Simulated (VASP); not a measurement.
# SnO in VASP: single point with PBE+D3(BJ)

Aim: the single point of SnO with PBE+D3(BJ).

Program: VASP 6.6.1. These are calculated values, not measurements. Logs are shortened: lines on timing, memory, paths and dates and some standing lists are left out, and cuts for length are marked.

## (1) The cell of the first run

The cell holds a slab with vacuum, 8 atoms: a = 3.940 Å, b = 3.376 Å, c = 22.827 Å, α = 90.00°, β = 90.00°, γ = 90.00°.

## (2) Single point, PBE+D3(BJ) (layers slid over each other)

The input, INCAR:

```
SYSTEM = SnO
  PREC = Accurate
  ENCUT = 520
  EDIFF = 1E-6
  ISMEAR = 0
  SIGMA = 0.05
  LREAL = .False.
  LASPH = .True.
  NELM = 120
  ALGO = Normal
  ISIF = 2
  LWAVE = .False.
  LCHARG = .False.
  LDIPOL = .True.
  IDIPOL = 3
  DIPOL = 0.5 0.5 0.406
  GGA = PE
  IVDW = 12
  NBANDS = 50
  GGA_COMPAT = .False.
  NELMDL = -8
```

The input, KPOINTS:

```
Automatic mesh
0
Gamma
  7 8 1
  0 0 0
```

The input, POSCAR:

```
SnO
1.0
    3.9397224397      0.0000000000      0.0000000000
    0.0000000000      3.3762906050      0.0000000000
    0.0000000000      0.0000000000     22.8268132960
Sn O
4 4
Direct
    0.1289478484      0.2500000000      0.3138154483
    0.6289478484      0.7500000000      0.1971365841
    0.1289478484      0.0000000000      0.6144884577
    0.6289478484      0.5000000000      0.4978095935
    0.4310521516      0.7500000000      0.2846288212
   -0.0689478484      0.2500000000      0.2263232112
    0.4310521516      0.5000000000      0.5853018306
   -0.0689478484      0.0000000000      0.5269962206
```

Potentials or basis: VASP PAW PBE potentials, release 64 (Sn_d, O).

Launch:

```bash
> cat potpaw_PBE.64/Sn_d/POTCAR potpaw_PBE.64/O/POTCAR > POTCAR
> mpirun -np 1 vasp_std > vasp.out
```

OUTCAR:

```text
SYSTEM = SnO
   PREC = Accurate
   ENCUT = 520
   EDIFF = 1E-6
   ISMEAR = 0
   LREAL = .False.
   LASPH = .True.
   NELM = 120
   ISIF = 2
   GGA = PE
   IVDW = 12
   NELMDL = -8
 IVDW          = 12

 ion  position               nearest neighbor table
   1  0.129  0.250  0.314-   6 2.14   5 2.17   5 2.17   2 3.72   2 3.72   2 3.72   2 3.72
   2  0.629  0.750  0.197-   5 2.14   6 2.17   6 2.17   1 3.72   1 3.72   1 3.72   1 3.72
   3  0.129  0.000  0.614-   8 2.14   7 2.17   7 2.17   4 3.72   4 3.72   4 3.72   4 3.72
   4  0.629  0.500  0.498-   7 2.14   8 2.17   8 2.17   3 3.72   3 3.72   3 3.72   3 3.72
   5  0.431  0.750  0.285-   2 2.14   1 2.17   1 2.17
   6  0.931  0.250  0.226-   1 2.14   2 2.17   2 2.17
   7  0.431  0.500  0.585-   4 2.14   3 2.17   3 2.17
   8  0.931  0.000  0.527-   3 2.14   4 2.17   4 2.17

  LATTYP: Found a simple orthorhombic cell.
 ALAT       =     3.3762906050
 B/A-ratio  =     1.1668789511
 C/A-ratio  =     6.7609148520

  Lattice vectors:

 A1 = (   0.0000000000,  -3.3762906050,   0.0000000000)
 A2 = (   3.9397224397,   0.0000000000,   0.0000000000)
 A3 = (   0.0000000000,   0.0000000000,  22.8268132960)

Analysis of symmetry for initial positions (statically):
=====================================================================
 Subroutine PRICEL returns:
 Original cell was already a primitive cell.

 Routine SETGRP: Setting up the symmetry group for a
 simple orthorhombic supercell.

 Subroutine GETGRP returns: Found  2 space group operations
 (whereof  1 operations were pure point group operations)
 out of a pool of  8 trial point group operations.

The static configuration has the point symmetry C_1 .
 The point group associated with its full space group is C_2 .

Analysis of symmetry for dynamics (positions and initial velocities):
=====================================================================
 Subroutine PRICEL returns:
 Original cell was already a primitive cell.

 Routine SETGRP: Setting up the symmetry group for a
 simple orthorhombic supercell.

 Subroutine GETGRP returns: Found  2 space group operations
 (whereof  1 operations were pure point group operations)
 out of a pool of  8 trial point group operations.

The dynamic configuration has the point symmetry C_1 .
 The point group associated with its full space group is C_2 .

 Subroutine INISYM returns: Found  2 space group operations
 (whereof  1 operations are pure point group operations),
 and found     1 'primitive' translations

----------------------------------------------------------------------------------------

                                     Primitive cell

  volume of cell :     303.6342

  direct lattice vectors                    reciprocal lattice vectors
     3.939722440  0.000000000  0.000000000     0.253824988  0.000000000  0.000000000
     0.000000000  3.376290605  0.000000000     0.000000000  0.296183035  0.000000000
     0.000000000  0.000000000 22.826813296     0.000000000  0.000000000  0.043808130

  length of vectors
     3.939722440  3.376290605 22.826813296     0.253824988  0.296183035  0.043808130

  position of ions in fractional coordinates (direct lattice)
     0.128947848  0.250000000  0.313815448
     0.628947848  0.750000000  0.197136584
     0.128947848  0.000000000  0.614488458
     0.628947848  0.500000000  0.497809594
     0.431052152  0.750000000  0.284628821
     0.931052152  0.250000000  0.226323211
     0.431052152  0.500000000  0.585301831
     0.931052152  0.000000000  0.526996221

  ion indices of the primitive-cell ions
   primitive index   ion index
                 1           1
                 2           2
                 3           3
                 4           4
                 5           5
                 6           6
                 7           7
                 8           8

----------------------------------------------------------------------------------------

 KPOINTS: Automatic mesh

Automatic generation of k-mesh.
 Grid dimensions read from file:
 generate k-points for:    7    8    1

 Generating k-lattice:

  Cartesian coordinates                     Fractional coordinates (reciprocal lattice)
     0.036260713  0.000000000  0.000000000     0.142857143  0.000000000  0.000000000
     0.000000000  0.037022879  0.000000000     0.000000000  0.125000000  0.000000000
     0.000000000  0.000000000  0.043808130     0.000000000  0.000000000  1.000000000

  Length of vectors
     0.036260713  0.037022879  0.043808130

  Shift w.r.t. Gamma in fractional coordinates (k-lattice)
     0.000000000  0.000000000  0.000000000

 Subroutine IBZKPT returns following result:
 ===========================================

 Found     20 irreducible k-points:

 Following reciprocal coordinates:
            Coordinates               Weight
  0.000000  0.000000  0.000000      1.000000
  0.142857  0.000000  0.000000      2.000000
  0.285714  0.000000  0.000000      2.000000
  0.428571  0.000000  0.000000      2.000000
  0.000000  0.125000  0.000000      2.000000
  0.142857  0.125000  0.000000      4.000000
[... 12 lines left out ...]
  0.285714  0.500000  0.000000      2.000000
  0.428571  0.500000  0.000000      2.000000
   k-points           NKPTS =     20   k-points in BZ     NKDIM =     20   number of bands    NBANDS=     50
   number of dos      NEDOS =    301   number of ions     NIONS =      8
   total plane-waves  NPLWV = 151200
   dimension x,y,z NGX =    30 NGY =   28 NGZ =  180
   dimension x,y,z NGXF=    60 NGYF=   56 NGZF=  360
   ions per type =               4   4
   NGX,Y,Z   is equivalent  to a cutoff of  12.66, 13.79, 13.11 a.u.
   NGXF,Y,Z  is equivalent  to a cutoff of  25.32, 27.57, 26.22 a.u.
 SYSTEM =  SnO
   PREC   = accura    normal or accurate (medium, high low for compatibility)
   ISTART =      0    job   : 0-new  1-cont  2-samecut
   ICHARG =      2    charge: 1-file 2-atom 10-const
   ISPIN  =      1    spin polarized calculation?
   LNONCOLLINEAR =      F non collinear calculations
   LSORBIT =      F    spin-orbit coupling
   LASPH  =      T    aspherical Exc in radial PAW
   ENCUT  =  520.0 eV  38.22 Ry    6.18 a.u.   7.33  6.28 42.44*2*pi/ulx,y,z
   NELM   =    120;   NELMIN=  2; NELMDL= -8     # of ELM steps
   EDIFF  = 0.1E-05   stopping-criterion for ELM
   LREAL  =      F    real-space projection
   EDIFFG = 0.1E-04   stopping-criterion for IOM
   NSW    =      0    number of steps for IOM
   IBRION =     -1    ionic relax: 0-MD 1-quasi-New 2-CG
   NFREE  =      0    steps in history (QN), initial steepest desc. (CG)
   ISIF   =      2    stress and relaxation
   ISYM   =      2    0-nonsym 1-usesym 2-fastsym
   POTIM  = 0.5000    time-step for ionic-motion
   TEBEG  =    0.0;   TEEND  =   0.0 temperature during run
   PSTRESS=    0.0 pullay stress
   NELECT =      80.0000    total number of electrons
   NUPDOWN=      -1.0000    fix difference up-down
   EMIN   =  10.00;   EMAX   =-10.00  energy-range for DOS
   EFERMI =   0.00;   METHOD = LEGACY
   ISMEAR =     0;   SIGMA  =   0.05  broadening in eV -4-tet -1-fermi 0-gaus
   EFERMI_NEDOS =   21; number of points for ismear=-14 and -15
   IALGO  =     38    algorithm
   IMIX   =      4    mixing-type and parameters
     AMIX     =   0.40;   BMIX     =  1.00
     AMIX_MAG =   1.60;   BMIX_MAG =  1.00
  volume/ion in A,a.u.               =      37.95       256.13
  Fermi-wavevector in a.u.,A,eV,Ry     =   1.049513  1.983292 14.986518  1.101478
  Thomas-Fermi vector in A             =   2.184479
   LORBIT       =      0    0 simple, 1 ext, 2 COOP (PROOUT), +10 PAW based schemes
   GGA     = PE    functional components
   LHFCALC =     F    Hartree Fock is set to
   AEXX    =    0.0000 exact exchange contribution
   IVDW    =    12    specifies the selected vdW correction
   LEPSILON=     F    determine dielectric tensor
   LRPA    =     F    only Hartree local field effects (RPA)
 non-spin polarized calculation
 Gauss-broadening in eV      SIGMA  =   0.05
  energy-cutoff  :      520.00
  volume of cell :      303.63
 maximum number of plane-waves:      8229
 NGX is ok and might be reduce to    30
   NGX = 15   NGY = 13   NGZ = 85

 dipolmoment           0.000000      0.000000      0.000020 electrons x Angstroem

 number of electron      80.0000014 magnetization

 dipolmoment           0.000000      0.000000     -0.000001 electrons x Angstroem

 Free energy of the ion-electron system (eV)
  ---------------------------------------------------
  ext. energy  EPLUGINS =         0.00000000
  ---------------------------------------------------
  free energy    TOTEN  =       -44.78489725 eV

  energy without entropy =      -44.78489725  energy(sigma->0) =      -44.78489725

 E-fermi :   0.0565     XC(G=0):  -5.6020

 val. band max:       -0.2151866522   @ k =   0.2857   0.3750   0.0000
 cond. band min:       2.1510019988   @ k =   0.0000   0.5000   0.0000
 fundamental gap:      2.3661886510
 Fermi energy:         0.0565364061

 k-point     1 :       0.0000    0.0000    0.0000
  band No.  band energies     occupation
      1     -20.8317      2.00000
      2     -20.8317      2.00000
      3     -20.5236      2.00000
      4     -20.5235      2.00000
      5     -20.4590      2.00000
      6     -20.4589      2.00000
[... 42 lines left out ...]
     49       5.8317      0.00000
     50       6.1846      0.00000

 k-point     2 :       0.1429    0.0000    0.0000
  band No.  band energies     occupation
      1     -20.8211      2.00000
      2     -20.8211      2.00000
      3     -20.5395      2.00000
      4     -20.5395      2.00000
      5     -20.4524      2.00000
      6     -20.4523      2.00000
[... 946 lines left out ...]
 k-point    20 :       0.4286    0.5000    0.0000
  band No.  band energies     occupation
      1     -20.8307      2.00000
      2     -20.8307      2.00000
      3     -20.8288      2.00000
      4     -20.8288      2.00000
      5     -20.4268      2.00000
      6     -20.4267      2.00000
[... 42 lines left out ...]
     49       6.7574      0.00000
     50       6.8402      0.00000

------------------------ aborting loop because EDIFF is reached ----------------------------------------

 vacuum level on the upper side and lower side of the slab       (xc-potential included)        -0.202        -0.202

 Edisp (eV)   -1.31758

 E8    (eV) :    -0.5854

  FORCE on cell =-STRESS in cart. coord.  units (eV):
  Direction    XX          YY          ZZ          XY          YZ          ZX
  --------------------------------------------------------------------------------------
  -------------------------------------------------------------------------------------
  Total       0.01583     0.05151    -0.24220     0.00000     0.02799     0.00000
  in kB       0.08354     0.27182    -1.27798     0.00000     0.14770     0.00000
  external pressure =       -0.31 kB  Pullay stress =        0.00 kB

 VOLUME and BASIS-vectors are now :
 -----------------------------------------------------------------------------
  energy-cutoff  :      520.00
  volume of cell :      303.63
      direct lattice vectors                 reciprocal lattice vectors
     3.939722440  0.000000000  0.000000000     0.253824988  0.000000000  0.000000000
     0.000000000  3.376290605  0.000000000     0.000000000  0.296183035  0.000000000
     0.000000000  0.000000000 22.826813296     0.000000000  0.000000000  0.043808130

 POSITION                                       TOTAL-FORCE (eV/Angst)
 -----------------------------------------------------------------------------------
      0.50802      0.84407      7.16341        -0.022669     -0.004811      0.176481
      2.47788      2.53222      4.50000        -0.029367     -0.001200     -0.070391
      0.50802      0.00000     14.02681        -0.029367      0.001200      0.070391
      2.47788      1.68815     11.36341        -0.022669      0.004811     -0.176481
      1.69823      2.53222      6.49717         0.027313     -0.002748      0.015458
      3.66809      0.84407      5.16624         0.024723      0.002312     -0.008887
      1.69823      1.68815     13.36058         0.024723     -0.002312      0.008887
      3.66809      0.00000     12.02964         0.027313      0.002748     -0.015458
 -----------------------------------------------------------------------------------
    total drift:                               -0.001160     -0.000000      0.000034

  FREE ENERGIE OF THE ION-ELECTRON SYSTEM (eV)
  ---------------------------------------------------
  free  energy   TOTEN  =       -46.1024809483 eV

  energy  without entropy=      -46.1024809483  energy(sigma->0) =      -46.10248095

 vacuum level on the upper side and lower side of the slab         4.974         4.973
```

Wall time 7.6 min (1 thread of Oxide Virtual Turin-like, shared host); peak memory 0.5 GiB.

Results:

```yaml
Free_energy: -46.1025 eV
Largest_force: 0.178 eV/Å
Band_gap_on_the_k_mesh: 2.37 eV (least direct gap 2.48 eV)
Dispersion_energy_per_atom: -0.165 eV
```

Forces on the atoms (eV/Å):
```
Sn  -0.023 -0.005  0.176
Sn  -0.029 -0.001 -0.070
Sn  -0.029  0.001  0.070
Sn  -0.023  0.005 -0.176
O    0.027 -0.003  0.015
O    0.025  0.002 -0.009
O    0.025 -0.002  0.009
O    0.027  0.003 -0.015
```

Caveat: the cell differs from its parent crystal (layers slid over each other); spin-orbit coupling is left out, which moves the levels of the heavy elements.
